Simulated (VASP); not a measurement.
# Si (P1) in VASP: single point with PBE

Aim: the single point of Si with PBE.

Program: VASP 6.6.1. These are calculated values, not measurements. Logs are shortened: lines on timing, memory, paths and dates and some standing lists are left out, and cuts for length are marked.

## 1. The cell of the first run

The typed cell holds 8 atoms: a = 5.431 Å, b = 5.431 Å, c = 5.431 Å, α = 90.00°, β = 90.00°, γ = 90.00°.

## 2. Single point, PBE, collinear spin

INCAR reads:

```
SYSTEM = Si
PREC     = Accurate       ! precision mode
ENCUT    = 500            ! plane-wave cutoff, eV
EDIFF    = 1E-6           ! SCF threshold, eV
ISMEAR   = 0              ! smearing method
SIGMA    = 0.01           ! smearing width, eV
LREAL    = .FALSE.        ! projectors in reciprocal space
LASPH    = .TRUE.         ! aspherical terms in the spheres
NELM     = 200            ! most SCF steps
ALGO     = Normal         ! electronic algorithm
ISIF     = 2              ! what is computed and relaxed
LWAVE    = .FALSE.        ! write WAVECAR
LCHARG   = .FALSE.        ! write CHGCAR
ISPIN    = 2              ! spin polarisation
MAGMOM   = 0.125 0.125 0.125 0.125 0.125 0.125 0.125 0.125 ! initial moments
LORBIT   = 11             ! projections on sites
NUPDOWN  = 1.0            ! fixed moment
GGA      = PE             ! functional
NELECT   = 33.0         
ISYM     = 0            
NBANDS   = 30             ! bands
GGA_COMPAT= .FALSE.
```

KPOINTS reads:

```
regular mesh
0
G
  1 1 1
  0 0 0
```

POSCAR reads:

```
Si
1.0
    5.4310000000      0.0000000000      0.0000000000
    0.0000000000      5.4310000000      0.0000000000
    0.0000000000      0.0000000000      5.4310000000
Si
8
Direct
   -0.0147300000     -0.0021200000      0.0104700000
   -0.0063800000      0.5062200000      0.4893600000
    0.2519600000      0.2645700000      0.2477100000
    0.2603100000      0.7434500000      0.7560600000
    0.4892000000      0.0018000000      0.5144100000
    0.4975500000      0.5101500000     -0.0067000000
    0.7559000000      0.2390400000      0.7516400000
    0.7642500000      0.7473900000      0.2599900000
```

Potentials or basis: VASP PAW PBE potentials, release 64 (Si).

Run with:

```
> cat potpaw_PBE.64/Si/POTCAR > POTCAR
> mpirun -np 1 vasp_gam > vasp.out
```

OUTCAR:

```text
SYSTEM = Si
   PREC = Accurate
   ENCUT = 500
   EDIFF = 1E-6
   ISMEAR = 0
   LREAL = .FALSE.
   LASPH = .TRUE.
   NELM = 200
   ISIF = 2
   ISPIN = 2
   LORBIT = 11
   NUPDOWN = 1.0
   GGA = PE
   NELECT = 33.0
   ISYM = 0

 ion  position               nearest neighbor table
   1  0.985  0.998  0.010-   8 2.26   7 2.29   3 2.42   4 2.46
   2  0.994  0.506  0.489-   8 2.20   3 2.33   7 2.41   4 2.42
   3  0.252  0.265  0.248-   2 2.33   6 2.34   5 2.41   1 2.42
   4  0.260  0.743  0.756-   6 2.22   5 2.29   2 2.42   1 2.46
   5  0.489  0.002  0.514-   4 2.29   7 2.33   3 2.41   8 2.46
   6  0.498  0.510  0.993-   4 2.22   3 2.34   8 2.42   7 2.42
   7  0.756  0.239  0.752-   1 2.29   5 2.33   2 2.41   6 2.42
   8  0.764  0.747  0.260-   2 2.20   1 2.26   6 2.42   5 2.46

IMPORTANT INFORMATION: All symmetrisations will be switched off!
NOSYMM: (Re-)initialisation of all symmetry stuff for point group C_1.

----------------------------------------------------------------------------------------

                                     Primitive cell

  volume of cell :     160.1915

  direct lattice vectors                    reciprocal lattice vectors
     5.431000000  0.000000000  0.000000000     0.184128153  0.000000000  0.000000000
     0.000000000  5.431000000  0.000000000     0.000000000  0.184128153  0.000000000
     0.000000000  0.000000000  5.431000000     0.000000000  0.000000000  0.184128153

  length of vectors
     5.431000000  5.431000000  5.431000000     0.184128153  0.184128153  0.184128153

  position of ions in fractional coordinates (direct lattice)
     0.985270000  0.997880000  0.010470000
     0.993620000  0.506220000  0.489360000
     0.251960000  0.264570000  0.247710000
     0.260310000  0.743450000  0.756060000
     0.489200000  0.001800000  0.514410000
     0.497550000  0.510150000  0.993300000
     0.755900000  0.239040000  0.751640000
     0.764250000  0.747390000  0.259990000

  ion indices of the primitive-cell ions
   primitive index   ion index
                 1           1
                 2           2
                 3           3
                 4           4
                 5           5
                 6           6
                 7           7
                 8           8

----------------------------------------------------------------------------------------

 KPOINTS: regular mesh

Automatic generation of k-mesh.
 Grid dimensions read from file:
 generate k-points for:    1    1    1

 Generating k-lattice:

  Cartesian coordinates                     Fractional coordinates (reciprocal lattice)
     0.184128153  0.000000000  0.000000000     1.000000000  0.000000000  0.000000000
     0.000000000  0.184128153  0.000000000     0.000000000  1.000000000  0.000000000
     0.000000000  0.000000000  0.184128153     0.000000000  0.000000000  1.000000000

  Length of vectors
     0.184128153  0.184128153  0.184128153

  Shift w.r.t. Gamma in fractional coordinates (k-lattice)
     0.000000000  0.000000000  0.000000000

 Subroutine IBZKPT returns following result:
 ===========================================

 Found      1 irreducible k-points:

 Following reciprocal coordinates:
            Coordinates               Weight
  0.000000  0.000000  0.000000      1.000000
   k-points           NKPTS =      1   k-points in BZ     NKDIM =      1   number of bands    NBANDS=     30
   number of dos      NEDOS =    301   number of ions     NIONS =      8
   total plane-waves  NPLWV =  64000
   dimension x,y,z NGX =    40 NGY =   40 NGZ =   40
   dimension x,y,z NGXF=    80 NGYF=   80 NGZF=   80
   ions per type =               8
   NGX,Y,Z   is equivalent  to a cutoff of  12.24, 12.24, 12.24 a.u.
   NGXF,Y,Z  is equivalent  to a cutoff of  24.49, 24.49, 24.49 a.u.
 SYSTEM =  Si
   PREC   = accura    normal or accurate (medium, high low for compatibility)
   ISTART =      0    job   : 0-new  1-cont  2-samecut
   ICHARG =      2    charge: 1-file 2-atom 10-const
   ISPIN  =      2    spin polarized calculation?
   LNONCOLLINEAR =      F non collinear calculations
   LSORBIT =      F    spin-orbit coupling
   LASPH  =      T    aspherical Exc in radial PAW
   ENCUT  =  500.0 eV  36.75 Ry    6.06 a.u.   9.90  9.90  9.90*2*pi/ulx,y,z
   NELM   =    200;   NELMIN=  2; NELMDL= -5     # of ELM steps
   EDIFF  = 0.1E-05   stopping-criterion for ELM
   LREAL  =      F    real-space projection
   EDIFFG = 0.1E-04   stopping-criterion for IOM
   NSW    =      0    number of steps for IOM
   IBRION =     -1    ionic relax: 0-MD 1-quasi-New 2-CG
   NFREE  =      0    steps in history (QN), initial steepest desc. (CG)
   ISIF   =      2    stress and relaxation
   ISYM   =      0    0-nonsym 1-usesym 2-fastsym
   POTIM  = 0.5000    time-step for ionic-motion
   TEBEG  =    0.0;   TEEND  =   0.0 temperature during run
   PSTRESS=    0.0 pullay stress
   NELECT =      33.0000    total number of electrons
   NUPDOWN=       1.0000    fix difference up-down
   EMIN   =  10.00;   EMAX   =-10.00  energy-range for DOS
   EFERMI =   0.00;   METHOD = LEGACY
   ISMEAR =     0;   SIGMA  =   0.01  broadening in eV -4-tet -1-fermi 0-gaus
   EFERMI_NEDOS =   21; number of points for ismear=-14 and -15
   IALGO  =     38    algorithm
   IMIX   =      4    mixing-type and parameters
     AMIX     =   0.40;   BMIX     =  1.00
     AMIX_MAG =   1.60;   BMIX_MAG =  1.00
  volume/ion in A,a.u.               =      20.02       135.13
  Fermi-wavevector in a.u.,A,eV,Ry     =   0.966866  1.827112 12.719136  0.934830
  Thomas-Fermi vector in A             =   2.096704
   LORBIT       =     11    0 simple, 1 ext, 2 COOP (PROOUT), +10 PAW based schemes
   GGA     = PE    functional components
   LHFCALC =     F    Hartree Fock is set to
   AEXX    =    0.0000 exact exchange contribution
   IVDW    =     0    specifies the selected vdW correction
   LEPSILON=     F    determine dielectric tensor
   LRPA    =     F    only Hartree local field effects (RPA)
 spin polarized calculation
 Gauss-broadening in eV      SIGMA  =   0.01
  energy-cutoff  :      500.00
  volume of cell :      160.19
 maximum number of plane-waves:      2034
 NGX is ok and might be reduce to    40

 number of electron      33.0000000 magnetization       1.0000000

 Free energy of the ion-electron system (eV)
  ---------------------------------------------------
  ext. energy  EPLUGINS =         0.00000000
  ---------------------------------------------------
  free energy    TOTEN  =       -26.65548168 eV

  energy without entropy =      -26.65548168  energy(sigma->0) =      -26.65548168

 E-fermi :   6.1258     XC(G=0):  -9.4481

 val. band max:        6.0505597602   @ k =   0.0000   0.0000   0.0000
 cond. band min:       6.3416540344   @ k =   0.0000   0.0000   0.0000
 fundamental gap:      0.2910942741
 Fermi energy:         6.1257681007

 spin component 1

 k-point     1 :       0.0000    0.0000    0.0000
  band No.  band energies     occupation
      1      -6.1677      1.00000
      2      -2.3770      1.00000
      3      -2.1496      1.00000
      4      -1.9648      1.00000
      5      -1.9410      1.00000
      6      -1.7294      1.00000
[... 20 lines left out ...]
     27      13.3245      0.00000
     28      13.4433      0.00000
 Fermi energy:         6.1257681007

 spin component 2

 k-point     1 :       0.0000    0.0000    0.0000
  band No.  band energies     occupation
      1      -6.0559      1.00000
      2      -2.2424      1.00000
      3      -2.0566      1.00000
      4      -1.9459      1.00000
      5      -1.8815      1.00000
      6      -1.7645      1.00000
[... 20 lines left out ...]
     27      13.5340      0.00000
     28      13.6215      0.00000
 [bands above 28 left out]

------------------------ aborting loop because EDIFF is reached ----------------------------------------

  FORCE on cell =-STRESS in cart. coord.  units (eV):
  Direction    XX          YY          ZZ          XY          YZ          ZX
  --------------------------------------------------------------------------------------
  -------------------------------------------------------------------------------------
  Total       19.1330533     15.2910985     18.4215891     -2.0275010     -9.4468342      3.9373467
  in kB      191.3618914    152.9360465    184.2460834    -20.2783328    -94.4838253     39.3799206
  external PRESSURE =     176.1813404 kB  Pullay stress =       0.0000000 kB

 VOLUME and BASIS-vectors are now :
 -----------------------------------------------------------------------------
  energy-cutoff  :      500.00
  volume of cell :      160.19
      direct lattice vectors                 reciprocal lattice vectors
     5.431000000  0.000000000  0.000000000     0.184128153  0.000000000  0.000000000
     0.000000000  5.431000000  0.000000000     0.000000000  0.184128153  0.000000000
     0.000000000  0.000000000  5.431000000     0.000000000  0.000000000  0.184128153

 POSITION                                       TOTAL-FORCE (eV/Angst)
 -----------------------------------------------------------------------------------
      5.35100      5.41949      0.05686         0.005229      0.114225      0.268702
      5.39635      2.74928      2.65771        -0.121797     -0.144441      0.763987
      1.36839      1.43688      1.34531         0.613948     -0.277228     -0.546613
      1.41374      4.03768      4.10616        -0.951018      0.074795     -0.053896
      2.65685      0.00978      2.79376        -0.381443     -0.281331     -0.742930
      2.70219      2.77062      5.39461         1.042790      0.001058      0.664010
      4.10529      1.29823      4.08216         0.516018      0.394453     -0.318051
      4.15064      4.05908      1.41201        -0.723727      0.118469     -0.035209
 -----------------------------------------------------------------------------------
    total drift:                               -0.000093     -0.000013      0.000050

  FREE ENERGIE OF THE ION-ELECTRON SYSTEM (eV)
  ---------------------------------------------------
  free  energy   TOTEN  =       -26.6554816787 eV

  energy  without entropy=      -26.6554816787  energy(sigma->0) =      -26.65548168

 total charge

# of ion       s       p       d       tot
------------------------------------------
    1        0.690   1.020   0.000   1.709
    2        0.694   1.021   0.000   1.715
    3        0.739   0.990   0.000   1.729
    4        0.733   1.010   0.000   1.743
    5        0.701   1.019   0.000   1.720
    6        0.693   1.020   0.000   1.712
    7        0.737   0.996   0.000   1.733
    8        0.694   1.032   0.000   1.726
--------------------------------------------------
tot          5.681   8.107   0.000  13.788

 magnetization (x)

# of ion       s       p       d       tot
------------------------------------------
    1        0.003  -0.002   0.000   0.001
    2        0.002  -0.041   0.000  -0.040
    3        0.055  -0.047   0.000   0.007
    4        0.045  -0.013   0.000   0.031
    5        0.020  -0.012   0.000   0.008
    6        0.001  -0.041   0.000  -0.041
    7        0.051  -0.061   0.000  -0.010
    8       -0.005  -0.034   0.000  -0.039
--------------------------------------------------
tot          0.171  -0.252   0.000  -0.081
```

Run time: 61 s. Hardware: 1 thread of Intel Xeon 8259CL, shared host; peak memory 0.23 GiB.

What came out:

| Item | Value |
| --- | --- |
| Free energy | -26.6555 eV |
| Largest force | 1.236 eV/Å |
| Net moment | 1.00 μB per cell |
| Site moments | Si +0.00, -0.04, +0.01, +0.03, -0.01 (each value once) μB |
| Valence electrons inside the program's atomic spheres | Si 1.71, 1.72, 1.73, 1.74 (each value once) |

Forces in eV/Å, atoms in the order of the input:
```
Si   0.005  0.114  0.269
Si  -0.122 -0.144  0.764
Si   0.614 -0.277 -0.547
Si  -0.951  0.075 -0.054
Si  -0.381 -0.281 -0.743
Si   1.043  0.001  0.664
Si   0.516  0.394 -0.318
Si  -0.724  0.118 -0.035
```

Caveat: the k points lie up to 1.16 Å⁻¹ apart, too coarse for converged energies, forces and pressures; the cell carries a net charge on a neutralising background, which shifts energy and pressure; the cell is charged against a uniform background, so pressure and absolute levels hang on convention; the total moment is fixed, so each spin has its own Fermi level and the state may be an excited one; forces of over 1 eV/Å act on the atoms, so gaps and moduli don't describe the material at rest.
